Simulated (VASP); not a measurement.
# TlCl (Pm-3m) in VASP: a series of runs, part 2 of 2

VASP 6.6.1. Earlier steps stand in the parts before.

### Step 3. Single point, PBEsol

The input, INCAR:

```
SYSTEM = TlCl
  PREC = Accurate
  ENCUT = 500
  EDIFF = 1E-6
  ISMEAR = 0
  SIGMA = 0.01
  LREAL = .FALSE.
  LASPH = .TRUE.
  NELM = 120
  ALGO = Normal
  ISIF = 2
  LWAVE = .FALSE.
  LCHARG = .TRUE.
  GGA = PS
  LELF = .TRUE.
  LVHAR = .TRUE.
  NBANDS = 17
  GGA_COMPAT = .FALSE.
```

The input, KPOINTS:

```
regular mesh
0
G
  4 4 4
  0 0 0
```

The input, POSCAR:

```
TlCl
1.0
    3.7936346945      0.0000000000      0.0000000000
    0.0000000000      3.7936346945      0.0000000000
    0.0000000000      0.0000000000      3.7936346945
Tl Cl
1 1
Direct
    0.0000000000      0.0000000000      0.0000000000
    0.5000000000      0.5000000000      0.5000000000
```

Potentials or basis: VASP PAW PBE potentials, release 64 (Tl_d, Cl).

The run is started by

```bash
$ cat potpaw_PBE.64/Tl_d/POTCAR potpaw_PBE.64/Cl/POTCAR > POTCAR
$ mpirun -np 1 vasp_std > vasp.out
```

OUTCAR:

```text
SYSTEM = TlCl
   PREC = Accurate
   ENCUT = 500
   EDIFF = 1E-6
   ISMEAR = 0
   LREAL = .FALSE.
   LASPH = .TRUE.
   NELM = 120
   ISIF = 2
   GGA = PS

 ion  position               nearest neighbor table
   1  0.000  0.000  0.000-   2 3.29   2 3.29   2 3.29   2 3.29   2 3.29   2 3.29   2 3.29   2 3.29

   2  0.500  0.500  0.500-   1 3.29   1 3.29   1 3.29   1 3.29   1 3.29   1 3.29   1 3.29   1 3.29

  LATTYP: Found a simple cubic cell.
 ALAT       =     3.7936346945

  Lattice vectors:

 A1 = (   3.7936346945,   0.0000000000,   0.0000000000)
 A2 = (   0.0000000000,   3.7936346945,   0.0000000000)
 A3 = (   0.0000000000,   0.0000000000,   3.7936346945)

Analysis of symmetry for initial positions (statically):
=====================================================================
 Subroutine PRICEL returns:
 Original cell was already a primitive cell.

 Routine SETGRP: Setting up the symmetry group for a
 simple cubic supercell.

 Subroutine GETGRP returns: Found 48 space group operations
 (whereof 48 operations were pure point group operations)
 out of a pool of 48 trial point group operations.

The static configuration has the point symmetry O_h .

Analysis of symmetry for dynamics (positions and initial velocities):
=====================================================================
 Subroutine PRICEL returns:
 Original cell was already a primitive cell.

 Routine SETGRP: Setting up the symmetry group for a
 simple cubic supercell.

 Subroutine GETGRP returns: Found 48 space group operations
 (whereof 48 operations were pure point group operations)
 out of a pool of 48 trial point group operations.

The dynamic configuration has the point symmetry O_h .

 Subroutine INISYM returns: Found 48 space group operations
 (whereof 48 operations are pure point group operations),
 and found     1 'primitive' translations

----------------------------------------------------------------------------------------
[... 96 lines left out ...]
   IMIX   =      4    mixing-type and parameters
     AMIX     =   0.40;   BMIX     =  1.00
     AMIX_MAG =   1.60;   BMIX_MAG =  1.00
  volume/ion in A,a.u.               =      27.30       184.22
  Fermi-wavevector in a.u.,A,eV,Ry     =   1.171375  2.213578 18.668821  1.372120
  Thomas-Fermi vector in A             =   2.307820
   LORBIT       =      0    0 simple, 1 ext, 2 COOP (PROOUT), +10 PAW based schemes
   GGA     = PS    functional components
   LHFCALC =     F    Hartree Fock is set to
   AEXX    =    0.0000 exact exchange contribution
   IVDW    =     0    specifies the selected vdW correction
   LEPSILON=     F    determine dielectric tensor
   LRPA    =     F    only Hartree local field effects (RPA)
 non-spin polarized calculation
 Gauss-broadening in eV      SIGMA  =   0.01
  energy-cutoff  :      500.00
  volume of cell :       54.60
 maximum number of plane-waves:      1406
 NGX is ok and might be reduce to    28
   NGX = 13   NGY = 13   NGZ = 13

 number of electron      20.0000002 magnetization

 Free energy of the ion-electron system (eV)
  ---------------------------------------------------
  ext. energy  EPLUGINS =         0.00000000
  ---------------------------------------------------
  free energy    TOTEN  =        -6.45812652 eV

  energy without entropy =       -6.45812652  energy(sigma->0) =       -6.45812652

 E-fermi :   3.0879     XC(G=0):  -9.5225

 val. band max:        2.9742636152   @ k =   0.5000   0.0000   0.0000
 cond. band min:       4.8225047095   @ k =   0.5000   0.0000   0.0000
 fundamental gap:      1.8482410943
 Fermi energy:         3.0879444368

 k-point     1 :       0.0000    0.0000    0.0000
  band No.  band energies     occupation
      1     -10.9947      2.00000
      2      -7.0112      2.00000
      3      -7.0112      2.00000
      4      -6.7389      2.00000
      5      -6.7389      2.00000
      6      -6.7389      2.00000
[... 177 lines left out ...]
      4      -6.9513      2.00000
      5      -6.6564      2.00000
      6      -6.6564      2.00000
[... 9 lines left out ...]
     16      15.8098      0.00000
     17      20.0757      0.00000

------------------------ aborting loop because EDIFF is reached ----------------------------------------

  FORCE on cell =-STRESS in cart. coord.  units (eV):
  Direction    XX          YY          ZZ          XY          YZ          ZX
  --------------------------------------------------------------------------------------
  -------------------------------------------------------------------------------------
  Total       -0.1710070     -0.1710070     -0.1710070     -0.0000000     -0.0000000     -0.0000000
  in kB       -5.0183154     -5.0183154     -5.0183154     -0.0000000     -0.0000000     -0.0000000
  external PRESSURE =      -5.0183154 kB  Pullay stress =       0.0000000 kB

 VOLUME and BASIS-vectors are now :
 -----------------------------------------------------------------------------
  energy-cutoff  :      500.00
  volume of cell :       54.60
      direct lattice vectors                 reciprocal lattice vectors
     3.793634695  0.000000000  0.000000000     0.263599445  0.000000000  0.000000000
     0.000000000  3.793634695  0.000000000     0.000000000  0.263599445  0.000000000
     0.000000000  0.000000000  3.793634695     0.000000000  0.000000000  0.263599445

 POSITION                                       TOTAL-FORCE (eV/Angst)
 -----------------------------------------------------------------------------------
      0.00000      0.00000      0.00000         0.000000      0.000000      0.000000
      1.89682      1.89682      1.89682         0.000000      0.000000      0.000000
 -----------------------------------------------------------------------------------
    total drift:                               -0.000000      0.000000      0.000000

  FREE ENERGIE OF THE ION-ELECTRON SYSTEM (eV)
  ---------------------------------------------------
  free  energy   TOTEN  =        -6.4581265180 eV

  energy  without entropy=       -6.4581265180  energy(sigma->0) =       -6.45812652
```

OSZICAR:

```text
N       E                     dE             d eps       ncg     rms          rms(c)
DAV:   1     0.910195526495E+02    0.91020E+02   -0.97531E+03   364   0.996E+02
DAV:   2    -0.330971477924E+01   -0.94329E+02   -0.91256E+02   421   0.225E+02
DAV:   3    -0.675211999721E+01   -0.34424E+01   -0.34320E+01   370   0.370E+01
DAV:   4    -0.677813473045E+01   -0.26015E-01   -0.26011E-01   460   0.377E+00
DAV:   5    -0.677843672931E+01   -0.30200E-03   -0.30199E-03   388   0.395E-01    0.336E+00
DAV:   6    -0.648351486645E+01    0.29492E+00   -0.51781E-01   374   0.395E+00    0.204E+00
DAV:   7    -0.646078576443E+01    0.22729E-01   -0.84778E-02   385   0.147E+00    0.120E+00
DAV:   8    -0.645830829885E+01    0.24775E-02   -0.15132E-02   377   0.835E-01    0.270E-01
DAV:   9    -0.645803538750E+01    0.27291E-03   -0.11333E-03   408   0.180E-01    0.113E-01
DAV:  10    -0.645813672604E+01   -0.10134E-03   -0.28224E-04   353   0.893E-02    0.536E-02
DAV:  11    -0.645812640190E+01    0.10324E-04   -0.35669E-05   402   0.323E-02    0.167E-02
DAV:  12    -0.645812651803E+01   -0.11613E-06   -0.19155E-06   336   0.744E-03
   1 F= -.64581265E+01 E0= -.64581265E+01  d E =-.198180E-59
```

stdout:

```text
POSCAR found type information on POSCAR TlCl
 POSCAR found :  2 types and       2 ions
 scaLAPACK will be used
 -----------------------------------------------------------------------------
|                                                                             |
|                                                                             |
|     You enforced a specific xc type in the INCAR file but a different       |
|     I HOPE YOU KNOW WHAT YOU ARE DOING!                                     |
|                                                                             |
 -----------------------------------------------------------------------------

 LDA part: xc-table for (Slater+PW92), standard interpolation
 POSCAR, INCAR and KPOINTS ok, starting setup
 FFT: planning ... GRIDC
 FFT: planning ... GRID_SOFT
 FFT: planning ... GRID
 WAVECAR not read
 entering main loop
```

It took 3.8 s on 1 thread of Intel Xeon 6975P-C (Granite Rapids), shared host; peak memory 0.15 GiB.

Results:

| Item | Value |
| --- | --- |
| Free energy | -6.4581 eV |
| Pressure | -0.5 GPa |
| Band gap on the k mesh | 1.85 eV, direct |

Levels at points of the mesh, in eV from the valence-band top:
| k point | band 7 | band 8 | band 9 | band 10 | band 11 | band 12 | band 13 | band 14 |
| --- | --- | --- | --- | --- | --- | --- | --- | --- |
| (0.00, 0.00, 0.00) | -4.72 | -1.69 | -1.69 | -1.69 | 7.58 | 7.58 | 7.86 | 7.86 |
| (0.50, 0.00, 0.00) | -5.73 | -1.21 | -1.21 | 0.00 | 1.85 | 6.47 | 6.47 | 8.50 |
| (0.50, 0.50, 0.00) | -3.49 | -3.27 | -3.27 | -1.17 | 4.82 | 4.82 | 8.24 | 8.53 |
| (0.50, 0.50, 0.50) | -2.20 | -2.20 | -2.20 | -2.18 | 2.27 | 2.27 | 2.27 | 12.84 |

Caveat: the PAW data sets were made with another functional, which shifts forces and pressure a little; spin-orbit coupling is left out, which moves the levels of the heavy elements. PBEsol gaps usually lie below the measured ones, often by a third to a half.

### Step 4. Single point, LDA

The input, INCAR:

```
  PREC = Accurate
  ENCUT = 500
  EDIFF = 1E-6
  ISMEAR = 0
  SIGMA = 0.01
  LREAL = False
  LASPH = True
  NELM = 120
  ALGO = Normal
  ISIF = 2
  LWAVE = False
  LCHARG = True
  GGA = CA
  LELF = True
  LVHAR = True
  NBANDS = 17
  GGA_COMPAT = False
```

The input, KPOINTS:

```
regular mesh
0
Gamma
  4 4 4
```

POSCAR is that of step 3.

Potentials or basis: VASP PAW LDA potentials, release 64 (Tl_d, Cl).

The run is started by

```bash
$ cat potpaw_LDA.64/Tl_d/POTCAR potpaw_LDA.64/Cl/POTCAR > POTCAR
$ mpirun -np 1 vasp_std > vasp.out
```

Run time: 3.1 s. Hardware: 1 thread of Intel Xeon 6975P-C (Granite Rapids), shared host; peak memory 0.14 GiB.

It converged, with:

| Item | Value |
| --- | --- |
| Free energy | -6.9635 eV |
| Pressure | -2.3 GPa |
| Band gap on the k mesh | 1.76 eV, direct |

Levels at points of the mesh, in eV from the valence-band top:
| k point | band 7 | band 8 | band 9 | band 10 | band 11 | band 12 | band 13 | band 14 |
| --- | --- | --- | --- | --- | --- | --- | --- | --- |
| (0.00, 0.00, 0.00) | -4.77 | -1.69 | -1.69 | -1.69 | 7.52 | 7.52 | 7.75 | 7.75 |
| (0.50, 0.00, 0.00) | -5.78 | -1.20 | -1.20 | 0.00 | 1.76 | 6.37 | 6.37 | 8.44 |
| (0.50, 0.50, 0.00) | -3.55 | -3.29 | -3.29 | -1.16 | 4.74 | 4.74 | 8.18 | 8.41 |
| (0.50, 0.50, 0.50) | -2.23 | -2.20 | -2.20 | -2.20 | 2.18 | 2.18 | 2.18 | 12.75 |

Caveat: spin-orbit coupling is left out, which moves the levels of the heavy elements. Expect the measured gap to be larger: semilocal functionals such as LDA lack the derivative discontinuity.

### Step 5. Overview

```tsv
level	potentials or basis	gap on the mesh (eV)	pressure (GPa)
PBE	VASP PAW PBE potentials, release 64 (Tl_d, Cl)	1.99	2.3
PBEsol	VASP PAW PBE potentials, release 64 (Tl_d, Cl)	1.85	-0.5
LDA	VASP PAW LDA potentials, release 64 (Tl_d, Cl)	1.76	-2.3
```

Alike in all rows: task single point; no spin polarisation; cell as given; k mesh 4 × 4 × 4; cutoff (eV) 500; smearing gaussian 0.01 eV.

Caveats: spin-orbit coupling is left out, which moves the levels of the heavy elements; the PAW data sets were made with another functional, which shifts forces and pressure a little (some runs).

Total energies depend on the potentials used, so only differences within one code and one set of settings carry meaning.
